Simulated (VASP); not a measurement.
# Sb in VASP: notebook

Aim: see how the results for Sb move with the level of theory and the settings. Levels: HSE06, PBE-based screened hybrid with 25 % exact exchange. Tasks: single point.

All numbers are computed with VASP 6.6.1; they aren't measurements. Logs are shortened: lines on timing, memory, paths and dates and some standing lists are left out, and cuts for length are marked.

## Step 1: The cell of the first run

The typed cell holds 1 atom: a = 3.499 Å, b = 4.399 Å, c = 3.499 Å, α = 51.05°, β = 47.85°, γ = 51.06°.

## Step 2: Single point, HSE06

The input, POSCAR:

```
Sb
1.0
    0.5778143363      2.3158392576      2.5583743668
    3.1374996847     -0.0122911457      3.0832502035
    2.5675550049      2.3166214093      0.5346692935
Sb
1
Direct
    0.0000000000      0.0000000000      0.0000000000
```

The input, INCAR.step1:

```
ALGO     = Normal         # electronic algorithm
EDIFF    = 1E-5           # SCF threshold, eV
ENCUT    = 520            # plane-wave cutoff, eV
GGA      = PE             # functional
ISIF     = 2              # what is computed and relaxed
ISMEAR   = -1             # smearing method
LASPH    = T              # aspherical terms in the spheres
LREAL    = F              # projectors in reciprocal space
LWAVE    = T              # write WAVECAR
NBANDS   = 8              # bands
NELM     = 60             # most SCF steps
PREC     = Accurate       # precision mode
SIGMA    = 0.05           # smearing width, eV
```

The input, INCAR.step2:

```
ALGO     = Normal         # electronic algorithm
EDIFF    = 1E-7           # SCF threshold, eV
ENCUT    = 520            # plane-wave cutoff, eV
GGA      = PE             # functional
HFSCREEN = 0.2079         # screening, 1/A
ISIF     = 2              # what is computed and relaxed
ISMEAR   = -1             # smearing method
ISTART   = 1            
LASPH    = T              # aspherical terms in the spheres
LCHARG   = T              # write CHGCAR
LELF     = T              # ELF
LHFCALC  = T              # exact exchange
LREAL    = F              # projectors in reciprocal space
LVHAR    = T            
LWAVE    = F              # write WAVECAR
NBANDS   = 8              # bands
NELM     = 60             # most SCF steps
PREC     = Accurate       # precision mode
PRECFOCK = Normal       
SIGMA    = 0.05           # smearing width, eV
```

The input, KPOINTS:

```
k-points
0
Gamma
  5 5 5
```

Potentials or basis: VASP PAW PBE potentials, release 64 (Sb).

Run with:

```bash
$ cat potpaw_PBE.64/Sb/POTCAR > POTCAR
$ cp INCAR.step1 INCAR
$ mpirun -np 1 vasp_std > vasp.out
$ cp INCAR.step2 INCAR
$ mpirun -np 1 vasp_std > vasp.out
```

OUTCAR:

```text
EDIFF = 1E-7
   ENCUT = 520
   GGA = PE
   HFSCREEN = 0.2079
   ISIF = 2
   ISMEAR = -1
   ISTART = 1
   LASPH = T
   LHFCALC = T
   LREAL = F
   NELM = 60
   PREC = Accurate
   PRECFOCK = Normal

 ion  position               nearest neighbor table
   1  0.000  0.000  0.000-

  LATTYP: Found a triclinic cell.
 ALAT       =     3.4996678273
 B/A-ratio  =     1.3272027613
 C/A-ratio  =     0.8109445146
 COS(alpha) =     0.0000400236
 COS(beta)  =     0.4056605150
 COS(gamma) =     0.6636853599

  Lattice vectors:

 A1 = (   2.5596853484,  -2.3281304033,   0.5248758367)
 A2 = (  -0.0078696565,  -4.6447518126,  -0.0097934568)
 A3 = (   1.9897406686,   0.0007821517,  -2.0237050733)

Analysis of symmetry for initial positions (statically):
=====================================================================
 Subroutine PRICEL returns:
 Original cell was already a primitive cell.

 Routine SETGRP: Setting up the symmetry group for a
 triclinic supercell.

 Subroutine GETGRP returns: Found  2 space group operations
 (whereof  2 operations were pure point group operations)
 out of a pool of  2 trial point group operations.

The static configuration has the point symmetry S_2 .

Analysis of symmetry for dynamics (positions and initial velocities):
=====================================================================
 Subroutine PRICEL returns:
 Original cell was already a primitive cell.

 Routine SETGRP: Setting up the symmetry group for a
 triclinic supercell.

 Subroutine GETGRP returns: Found  2 space group operations
 (whereof  2 operations were pure point group operations)
 out of a pool of  2 trial point group operations.

The dynamic configuration has the point symmetry S_2 .

 Subroutine INISYM returns: Found  2 space group operations
 (whereof  2 operations are pure point group operations),
 and found     1 'primitive' translations

----------------------------------------------------------------------------------------

                                     Primitive cell

[... 90 lines left out ...]
   EDIFFG = 0.1E-05   stopping-criterion for IOM
   NSW    =      0    number of steps for IOM
   IBRION =     -1    ionic relax: 0-MD 1-quasi-New 2-CG
   NFREE  =      0    steps in history (QN), initial steepest desc. (CG)
   ISIF   =      2    stress and relaxation
   ISYM   =      3    0-nonsym 1-usesym 2-fastsym
   POTIM  = 0.5000    time-step for ionic-motion
   TEBEG  =    0.0;   TEEND  =   0.0 temperature during run
   PSTRESS=    0.0 pullay stress
   NELECT =       5.0000    total number of electrons
   NUPDOWN=      -1.0000    fix difference up-down
   EMIN   =  10.00;   EMAX   =-10.00  energy-range for DOS
   EFERMI =   0.00;   METHOD = LEGACY
   ISMEAR =    -1;   SIGMA  =   0.05  broadening in eV -4-tet -1-fermi 0-gaus
   EFERMI_NEDOS =   21; number of points for ismear=-14 and -15
   IALGO  =     38    algorithm
   IMIX   =      1    mixing-type and parameters
     AMIX     =   0.40;   BMIX     =  1.00
     AMIX_MAG =   1.60;   BMIX_MAG =  1.00
  volume/ion in A,a.u.               =      28.99       195.66
  Fermi-wavevector in a.u.,A,eV,Ry     =   0.911239  1.721991 11.297679  0.830356
  Thomas-Fermi vector in A             =   2.035495
   LORBIT       =      0    0 simple, 1 ext, 2 COOP (PROOUT), +10 PAW based schemes
   GGA     = PE    functional components
   LHFCALC =     T    Hartree Fock is set to
   PRECFOCK=normal    Normal, Fast or Accurate (Low or Medium for compatibility)
   ENCUT4O =  -1.0   cutoff for four orbital integrals eV
   NKREDX  =     1    reduce k-point grid by
   NKREDY  =     1    reduce k-point grid by
   NKREDZ  =     1    reduce k-point grid by
   AEXX    =    0.2500 exact exchange contribution
   HFSCREEN=    0.2079 screening length (either q_TF or 0.3 A-1)
   HFSCREENC=   0.2079 screening length for correlation (either q_TF or 0.3 A-1)
   ENCUTFOCK=  -1.0 apply spherical cutoff to Coloumb kernel
   IVDW    =     0    specifies the selected vdW correction
   LEPSILON=     F    determine dielectric tensor
   LRPA    =     F    only Hartree local field effects (RPA)
 non-spin polarized calculation
  energy-cutoff  :      520.00
  volume of cell :       28.99
 maximum number of plane-waves:       793
 NGX is ok and might be reduce to    28

 number of electron       5.0000000 magnetization

 Free energy of the ion-electron system (eV)
  ---------------------------------------------------
  ext. energy  EPLUGINS =         0.00000000
  ---------------------------------------------------
  free energy    TOTEN  =        -4.73982649 eV

  energy without entropy =       -4.73768991  energy(sigma->0) =       -4.73875820

 E-fermi :   7.4845     XC(G=0):  -8.1755

 val. band max:        7.0929741499   @ k =   0.2000  -0.4000   0.2000
 cond. band min:       7.5095692245   @ k =   0.4000   0.2000   0.4000
 fundamental gap:      0.4165950745
 Fermi energy:         7.4845051147

 k-point     1 :       0.0000    0.0000    0.0000
  band No.  band energies     occupation
      1      -6.7970      2.00000
      2       9.6028      0.00000
      3       9.8645      0.00000
      4      14.0286      0.00000
      5      14.2896      0.00000
      6      17.7309      0.00000
      7      22.4812      0.00000
      8      22.8650      0.00000
[... 243 lines left out ...]
 k-point    24 :       0.2000   -0.0000    0.2000
  band No.  band energies     occupation
      1      -5.7424      2.00000
      2       6.2173      2.00000
      3       6.5036      2.00000
      4      16.0470      0.00000
      5      16.3823      0.00000
      6      18.4864      0.00000
      7      18.8738      0.00000
      8      21.1423      0.00000

 [... further k-points ...]

------------------------ aborting loop because EDIFF is reached ----------------------------------------

  FORCE on cell =-STRESS in cart. coord.  units (eV):
  Direction    XX          YY          ZZ          XY          YZ          ZX
  --------------------------------------------------------------------------------------
  -------------------------------------------------------------------------------------
  Total       -0.2076086     -0.1218597     -0.2073136      0.0012134      0.0007963      0.1026419
  in kB      -11.4724955     -6.7339927    -11.4561923      0.0670519      0.0440042      5.6720113
  external PRESSURE =      -9.8875602 kB  Pullay stress =       0.0000000 kB

 VOLUME and BASIS-vectors are now :
 -----------------------------------------------------------------------------
  energy-cutoff  :      520.00
  volume of cell :       28.99
      direct lattice vectors                 reciprocal lattice vectors
     0.577814336  2.315839258  2.558374367    -0.246584185  0.215183668  0.251780623
     3.137499685 -0.012291146  3.083250204     0.161712287 -0.215905819  0.158914778
     2.567555005  2.316621409  0.534669294     0.247358918  0.215406576 -0.250852472

 POSITION                                       TOTAL-FORCE (eV/Angst)
 -----------------------------------------------------------------------------------
      0.00000      0.00000      0.00000         0.000000      0.000000     -0.000000
 -----------------------------------------------------------------------------------
    total drift:                                0.000000      0.000000     -0.000000

  FREE ENERGIE OF THE ION-ELECTRON SYSTEM (eV)
  ---------------------------------------------------
  free  energy   TOTEN  =        -4.7398264914 eV

  energy  without entropy=       -4.7376899138  energy(sigma->0) =       -4.73875820
```

OUTCAR.step1:

```text
EDIFF = 1E-5
   ENCUT = 520
   GGA = PE
   ISIF = 2
   ISMEAR = -1
   LASPH = T
[... 484 lines left out ...]

 POSITION                                       TOTAL-FORCE (eV/Angst)
 -----------------------------------------------------------------------------------
      0.00000      0.00000      0.00000        -0.000000     -0.000000      0.000000
 -----------------------------------------------------------------------------------
    total drift:                                0.000000      0.000000      0.000000

  FREE ENERGIE OF THE ION-ELECTRON SYSTEM (eV)
  ---------------------------------------------------
  free  energy   TOTEN  =        -3.8613050132 eV

  energy  without entropy=       -3.8591130671  energy(sigma->0) =       -3.86020904
```

OSZICAR.step1:

```text
N       E                     dE             d eps       ncg     rms          rms(c)
DAV:   1     0.567020856453E+01    0.56702E+01   -0.16833E+03  1024   0.412E+02
DAV:   2    -0.374902401140E+01   -0.94192E+01   -0.89246E+01  1392   0.523E+01
DAV:   3    -0.386431336832E+01   -0.11529E+00   -0.11528E+00  1184   0.667E+00
DAV:   4    -0.386475226896E+01   -0.43890E-03   -0.43890E-03  1688   0.503E-01
DAV:   5    -0.386475240872E+01   -0.13976E-06   -0.13871E-06  1224   0.688E-03    0.195E+00
DAV:   6    -0.386242940268E+01    0.23230E-02   -0.16587E-03  1496   0.218E-01    0.112E+00
DAV:   7    -0.386127270672E+01    0.11567E-02   -0.36841E-03  1168   0.323E-01    0.507E-02
DAV:   8    -0.386130381752E+01   -0.31111E-04   -0.98144E-05  1440   0.707E-02    0.118E-02
DAV:   9    -0.386130501320E+01   -0.11957E-05   -0.10735E-06  1072   0.789E-03
   1 F= -.38613050E+01 E0= -.38602090E+01  d E =-.219195E-02
```

Run time: 35 min. Hardware: 1 thread of Intel Xeon Platinum 8375C at 2.90GHz (Ice Lake), shared host; peak memory 0.28 GiB.

What came out:

- Free energy: -4.7398 eV
- Pressure: -1.0 GPa
- Band gap on the k mesh: zero (an odd number of electrons rules out a gap without spin polarisation)

Levels at points of the mesh, in eV from the Fermi level:
| k point | band 1 | band 2 | band 3 | band 4 | band 5 | band 6 |
| --- | --- | --- | --- | --- | --- | --- |
| (0.00, 0.00, 0.00) | -14.28 | 2.12 | 2.38 | 6.54 | 6.81 | 10.25 |

Caveat: the k points lie up to 0.52 Å⁻¹ apart, too coarse for converged energies and pressures of a metal; the PAW data sets were made with another functional, which shifts forces and pressure a little; spin-orbit coupling is left out, which moves the levels of the heavy elements; an odd number of electrons without spin polarisation forces a metal; a magnetic or distorted state may lie lower.

## Step 3: Single point, PBE-based screened hybrid with 25 % exact exchange

This run uses another cell than the first one, of 29.15 Å³/atom.

The input, POSCAR:

```
Sb
1.0
    0.5803777205      2.3186478903      2.5641168496
    3.1451702786     -0.0121753810      3.0911546226
    2.5729638898      2.3194852119      0.5370089970
Sb
1
Direct
    0.0000000000      0.0000000000      0.0000000000
```

The input, INCAR.step1:

```
PREC = Accurate
ENCUT = 520
EDIFF = 1E-5
ISMEAR = -1
SIGMA = 0.05
LREAL = F
LASPH = T
NELM = 100
ALGO = Normal
ISIF = 2
LWAVE = T
LCHARG = F
NBANDS = 8
GGA = PE
```

The input, INCAR.step2:

```
PREC = Accurate
ENCUT = 520
EDIFF = 1E-6
ISMEAR = -1
SIGMA = 0.05
LREAL = F
LASPH = T
NELM = 100
ALGO = Normal
ISIF = 2
LWAVE = F
LCHARG = F
GGA = PE
LHFCALC = T
AEXX = 0.25
HFSCREEN = 0.3
PRECFOCK = Normal
NBANDS = 8
ISTART = 1
```

The input, KPOINTS:

```
regular mesh
0
Gamma
  5 5 5
```

Potentials or basis: VASP PAW PBE potentials, release 64 (Sb).

Run with:

```bash
$ cat potpaw_PBE.64/Sb/POTCAR > POTCAR
$ cp INCAR.step1 INCAR
$ mpirun -np 1 vasp_std > vasp.out
$ cp INCAR.step2 INCAR
$ mpirun -np 1 vasp_std > vasp.out
```

It took 13 min on 1 thread of Intel Xeon Platinum 8375C at 2.90GHz (Ice Lake), shared host; peak memory 0.27 GiB.

Results (log left out):

```
Free energy            : -4.5632 eV
Pressure               : -1.0 GPa
Band gap on the k mesh : zero (an odd number of electrons rules out a gap without spin polarisation)
```

Stress tensor (GPa, compression positive):
```
-1.10  0.00  0.51
 0.00 -0.67  0.00
 0.51  0.00 -1.11
```

Levels at points of the mesh, in eV from the Fermi level:
```
           k point  band 1  band 2  band 3  band 4  band 5  band 6  band 7  band 8
(0.00, 0.00, 0.00)  -14.04    2.03    2.28    6.43    6.69   10.01   14.80   15.20
```

Caveat: the k points lie up to 0.52 Å⁻¹ apart, too coarse for converged energies and pressures of a metal; the PAW data sets were made with another functional, which shifts forces and pressure a little; spin-orbit coupling is left out, which moves the levels of the heavy elements; an odd number of electrons without spin polarisation forces a metal; a magnetic or distorted state may lie lower.

The gap in the log of VASP goes by the Fermi energy; the results here count the filled bands.